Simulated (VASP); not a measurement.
Set up this calculation in VASP 6.6.1, as the native input.

```
Task                   : single point
Functional             : PBEsol
Potentials or basis    : VASP PAW PBE potentials, release 64 (Ru_pv)
Cutoff                 : 500 eV
k mesh                 : 20 × 20 × 20
Occupations            : gaussian, width 0.1 eV
Spin                   : no spin polarisation
Dipole correction      : no
Further INCAR settings : ALGO = Normal; EDIFF = 1e-06; NBANDS = 13
```

The structure of Ru lies in POSCAR:

```
Ru
1.0
   -1.5091914890      1.5091914890      1.5091914890
    1.5091914890     -1.5091914890      1.5091914890
    1.5091914890      1.5091914890     -1.5091914890
Ru
1
Direct
    0.0000000000      0.0000000000      0.0000000000
```

This isn't the form of Ru at room conditions, which is hcp.

The input as run:

INCAR

```
  ALGO = Normal
  EDIFF = 1E-6
  ENCUT = 500
  GGA = PS
  GGA_COMPAT = F
  ISIF = 2
  ISMEAR = 0
  LASPH = T
  LCHARG = F
  LREAL = F
  LWAVE = F
  NBANDS = 13
  NELM = 120
  PREC = Accurate
  SIGMA = 0.1
```

KPOINTS

```
k-points
0
Gamma
  20 20 20
```

Potentials or basis: VASP PAW PBE potentials, release 64 (Ru_pv).

The run is started by

```console
$ cat potpaw_PBE.64/Ru_pv/POTCAR > POTCAR
$ mpirun -np 1 vasp_std > vasp.out
```

Results of the run:

```json
{
 "Pressure": "0.0 GPa",
 "Band gap on the k mesh": "zero (bands 7 and 8 overlap by 3.70 eV)"
}
```

Caveat: the PAW data sets were made with another functional, which shifts forces and pressure a little.

Wall time 16 s on 1 thread of Intel Xeon 8481C, on a shared host, peak memory 0.16 GiB.
